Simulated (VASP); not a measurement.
# Ga2As3 (P4mm) in VASP: single point with PBE

Aim: the single point of Ga2As3 with PBE.

Program: VASP 6.6.1. These are calculated values, not measurements. Logs are shortened: lines on timing, memory, paths and dates and some standing lists are left out, and cuts for length are marked.

### 1 The cell of the first run

Symmetry: P4mm, No. 99, tetragonal system. Conventional cell: a = 4.586 Å, b = 4.586 Å, c = 5.467 Å, α = 90.00°, β = 90.00°, γ = 90.00°. Ga (site symmetry 4mm) has 6 As at 2.51 to 2.96 Å within 3.3 Å. Ga (site symmetry 4mm) has 8 As at 2.95 to 3.26 Å and 4 Ga at 3.88 Å within 3.9 Å. Within 3.6 Å of As (site symmetry 2mm) lie 4 Ga at 2.73 to 2.95 Å and 6 As at 2.73 to 3.24 Å. As (site symmetry 4mm) has 6 Ga at 2.51 to 3.26 Å and 4 As at 2.73 Å within 3.3 Å.

The cell was generated, and may not be a known phase.

### 2 Single point, PBE

INCAR

```
  ALGO = Normal
  EDIFF = 1E-6
  ENCUT = 500
  GGA = PE
  GGA_COMPAT = F
  ISIF = 2
  ISMEAR = 0
  LASPH = T
  LCHARG = T
  LELF = T
  LREAL = F
  LVHAR = T
  LWAVE = F
  NBANDS = 28
  NELM = 120
  PREC = Accurate
  SIGMA = 0.2
```

KPOINTS

```
k-points
0
Gamma
  4 4 3
```

POSCAR

```
Ga2As3
1.0
    4.5858609773      0.0000000000      0.0000000000
    0.0000000000      4.5858609773      0.0000000000
    0.0000000000      0.0000000000      5.4674369585
Ga As
2 3
Direct
    0.0000000000      0.0000000000      0.7159290532
    0.5000000000      0.5000000000      0.3259916256
    0.5000000000      0.0000000000      0.9856561827
    0.0000000000      0.5000000000      0.9856561827
    0.0000000000      0.0000000000      0.2567668759
```

Potentials or basis: VASP PAW PBE potentials, release 64 (Ga_d, As).

Command:

```sh
> cat potpaw_PBE.64/Ga_d/POTCAR potpaw_PBE.64/As/POTCAR > POTCAR
> mpirun -np 1 vasp_std > vasp.out
```

OUTCAR:

```text
EDIFF = 1E-6
   ENCUT = 500
   GGA = PE
   ISIF = 2
   ISMEAR = 0
   LASPH = T
   LREAL = F
   NELM = 120
   PREC = Accurate

 ion  position               nearest neighbor table
   1  0.000  0.000  0.716-   5 2.51   4 2.73   3 2.73   4 2.73   3 2.73
   2  0.500  0.500  0.326-
   3  0.500  0.000  0.986-   1 2.73   1 2.73   5 2.73   5 2.73
   4  0.000  0.500  0.986-   1 2.73   1 2.73   5 2.73   5 2.73
   5  0.000  0.000  0.257-   1 2.51   3 2.73   4 2.73   4 2.73   3 2.73

  LATTYP: Found a simple tetragonal cell.
 ALAT       =     4.5858609773
 C/A-ratio  =     1.1922378340

  Lattice vectors:

 A1 = (   4.5858609773,   0.0000000000,   0.0000000000)
 A2 = (   0.0000000000,   4.5858609773,   0.0000000000)
 A3 = (   0.0000000000,   0.0000000000,   5.4674369585)

Analysis of symmetry for initial positions (statically):
=====================================================================
 Subroutine PRICEL returns:
 Original cell was already a primitive cell.

 Routine SETGRP: Setting up the symmetry group for a
 simple tetragonal supercell.

 Subroutine GETGRP returns: Found  8 space group operations
 (whereof  8 operations were pure point group operations)
 out of a pool of 16 trial point group operations.

The static configuration has the point symmetry C_4v.

Analysis of symmetry for dynamics (positions and initial velocities):
=====================================================================
 Subroutine PRICEL returns:
 Original cell was already a primitive cell.

 Routine SETGRP: Setting up the symmetry group for a
 simple tetragonal supercell.

 Subroutine GETGRP returns: Found  8 space group operations
 (whereof  8 operations were pure point group operations)
 out of a pool of 16 trial point group operations.

The dynamic configuration has the point symmetry C_4v.

 Subroutine INISYM returns: Found  8 space group operations
 (whereof  8 operations are pure point group operations),
 and found     1 'primitive' translations

----------------------------------------------------------------------------------------

                                     Primitive cell

  volume of cell :     114.9809

  direct lattice vectors                    reciprocal lattice vectors
     4.585860977  0.000000000  0.000000000     0.218061560  0.000000000  0.000000000
[... 78 lines left out ...]
   NELM   =    120;   NELMIN=  2; NELMDL= -5     # of ELM steps
   EDIFF  = 0.1E-05   stopping-criterion for ELM
   LREAL  =      F    real-space projection
   EDIFFG = 0.1E-04   stopping-criterion for IOM
   NSW    =      0    number of steps for IOM
   IBRION =     -1    ionic relax: 0-MD 1-quasi-New 2-CG
   NFREE  =      0    steps in history (QN), initial steepest desc. (CG)
   ISIF   =      2    stress and relaxation
   ISYM   =      2    0-nonsym 1-usesym 2-fastsym
   POTIM  = 0.5000    time-step for ionic-motion
   TEBEG  =    0.0;   TEEND  =   0.0 temperature during run
   PSTRESS=    0.0 pullay stress
   NELECT =      41.0000    total number of electrons
   NUPDOWN=      -1.0000    fix difference up-down
   EMIN   =  10.00;   EMAX   =-10.00  energy-range for DOS
   EFERMI =   0.00;   METHOD = LEGACY
   ISMEAR =     0;   SIGMA  =   0.20  broadening in eV -4-tet -1-fermi 0-gaus
   EFERMI_NEDOS =   21; number of points for ismear=-14 and -15
   IALGO  =     38    algorithm
   IMIX   =      4    mixing-type and parameters
     AMIX     =   0.40;   BMIX     =  1.00
     AMIX_MAG =   1.60;   BMIX_MAG =  1.00
  volume/ion in A,a.u.               =      23.00       155.19
  Fermi-wavevector in a.u.,A,eV,Ry     =   1.160899  2.193780 18.336373  1.347685
  Thomas-Fermi vector in A             =   2.297476
   LORBIT       =      0    0 simple, 1 ext, 2 COOP (PROOUT), +10 PAW based schemes
   GGA     = PE    functional components
   LHFCALC =     F    Hartree Fock is set to
   AEXX    =    0.0000 exact exchange contribution
   IVDW    =     0    specifies the selected vdW correction
   LEPSILON=     F    determine dielectric tensor
   LRPA    =     F    only Hartree local field effects (RPA)
 non-spin polarized calculation
 Gauss-broadening in eV      SIGMA  =   0.20
  energy-cutoff  :      500.00
  volume of cell :      114.98
 maximum number of plane-waves:      2952
 NGX is ok and might be reduce to    36

 number of electron      41.0000032 magnetization

 Free energy of the ion-electron system (eV)
  ---------------------------------------------------
  ext. energy  EPLUGINS =         0.00000000
  ---------------------------------------------------
  free energy    TOTEN  =       -18.46988119 eV

  energy without entropy =      -18.42312257  energy(sigma->0) =      -18.44650188

 E-fermi :   4.0658     XC(G=0):  -9.7237

 val. band max:        4.0397615079   @ k =   0.2500   0.0000   0.3333
 cond. band min:       4.1005316653   @ k =   0.5000   0.0000   0.3333
 fundamental gap:      0.0607701574
 Fermi energy:         4.0657672556

 k-point     1 :       0.0000    0.0000    0.0000
  band No.  band energies     occupation
      1     -10.7320      2.00000
      2     -10.6495      2.00000
      3     -10.6347      2.00000
      4     -10.6347      2.00000
      5     -10.5971      2.00000
      6     -10.4691      2.00000
[... 361 lines left out ...]
     27       8.3048      0.00000
     28      10.0666      0.00000

------------------------ aborting loop because EDIFF is reached ----------------------------------------

  FORCE on cell =-STRESS in cart. coord.  units (eV):
  Direction    XX          YY          ZZ          XY          YZ          ZX
  --------------------------------------------------------------------------------------
  -------------------------------------------------------------------------------------
  Total        0.3921014      0.3921014     -0.0225560      0.0000000     -0.0000000      0.0000000
  in kB        5.4636568      5.4636568     -0.3143016      0.0000000     -0.0000000      0.0000000
  external PRESSURE =       3.5376707 kB  Pullay stress =       0.0000000 kB

 VOLUME and BASIS-vectors are now :
 -----------------------------------------------------------------------------
  energy-cutoff  :      500.00
  volume of cell :      114.98
      direct lattice vectors                 reciprocal lattice vectors
     4.585860977  0.000000000  0.000000000     0.218061560  0.000000000  0.000000000
     0.000000000  4.585860977  0.000000000     0.000000000  0.218061560  0.000000000
     0.000000000  0.000000000  5.467436959     0.000000000  0.000000000  0.182901057

 POSITION                                       TOTAL-FORCE (eV/Angst)
 -----------------------------------------------------------------------------------
      0.00000      0.00000      3.91430        -0.000000     -0.000000     -0.009654
      2.29293      2.29293      1.78234         0.000000      0.000000     -0.002080
      2.29293      0.00000      5.38901         0.000000     -0.000000      0.000693
      0.00000      2.29293      5.38901         0.000000     -0.000000      0.000693
      0.00000      0.00000      1.40386         0.000000     -0.000000      0.010348
 -----------------------------------------------------------------------------------
    total drift:                                0.000000      0.000000     -0.001204

  FREE ENERGIE OF THE ION-ELECTRON SYSTEM (eV)
  ---------------------------------------------------
  free  energy   TOTEN  =       -18.4698811901 eV

  energy  without entropy=      -18.4231225726  energy(sigma->0) =      -18.44650188
```

OSZICAR:

```text
N       E                     dE             d eps       ncg     rms          rms(c)
DAV:   1     0.286019557220E+03    0.28602E+03   -0.17999E+04   680   0.184E+03
DAV:   2     0.168962863835E+02   -0.26912E+03   -0.26205E+03   744   0.453E+02
DAV:   3    -0.172979744572E+02   -0.34194E+02   -0.33317E+02   860   0.125E+02
DAV:   4    -0.185620511043E+02   -0.12641E+01   -0.12540E+01   772   0.241E+01
DAV:   5    -0.185867495996E+02   -0.24698E-01   -0.24678E-01   844   0.344E+00    0.361E+00
DAV:   6    -0.184826074324E+02    0.10414E+00   -0.21482E-01   900   0.543E+00    0.212E+00
DAV:   7    -0.184699088148E+02    0.12699E-01   -0.82805E-02   820   0.167E+00    0.524E-01
DAV:   8    -0.184697134944E+02    0.19532E-03   -0.13598E-02   788   0.119E+00    0.987E-02
DAV:   9    -0.184698331418E+02   -0.11965E-03   -0.14932E-03   820   0.395E-01    0.661E-02
DAV:  10    -0.184698643655E+02   -0.31224E-04   -0.17138E-04   788   0.107E-01    0.177E-02
DAV:  11    -0.184698814008E+02   -0.17035E-04   -0.35388E-05   888   0.452E-02    0.409E-03
DAV:  12    -0.184698811901E+02    0.21074E-06   -0.41262E-06   788   0.180E-02
   1 F= -.18469881E+02 E0= -.18446502E+02  d E =-.467586E-01
```

Wall time 19 s (1 thread of Intel Xeon 8481C, shared host); peak memory 0.22 GiB.

Results:

* Free energy: -18.4699 eV
* Pressure: 0.4 GPa
* Largest force: 0.010 eV/Å
* Band gap on the k mesh: zero (an odd number of electrons rules out a gap without spin polarisation)

Forces in eV/Å, atoms in the order of the input:
```
Ga   0.000  0.000 -0.010
Ga   0.000  0.000 -0.002
As   0.000  0.000  0.001
As   0.000  0.000  0.001
As   0.000  0.000  0.010
```

Levels at points of the mesh, in eV from the Fermi level:
```
           k point  band 17  band 18  band 19  band 20  band 21  band 22  band 23  band 24
(0.00, 0.00, 0.00)    -4.80    -0.81    -0.33     0.29     0.29     0.82     0.82     1.55
(0.50, 0.00, 0.00)    -4.01    -2.54    -1.85    -1.08     0.18     0.94     1.26     3.08
(0.50, 0.50, 0.00)    -3.39    -3.39    -1.58    -0.29    -0.29     1.92     2.12     2.85
```

Caveat: the k points lie up to 0.38 Å⁻¹ apart, too coarse for converged energies and pressures of a metal; an odd number of electrons without spin polarisation forces a metal; a magnetic or distorted state may lie lower.

The gap in the log of VASP goes by the Fermi energy; the results here count the filled bands.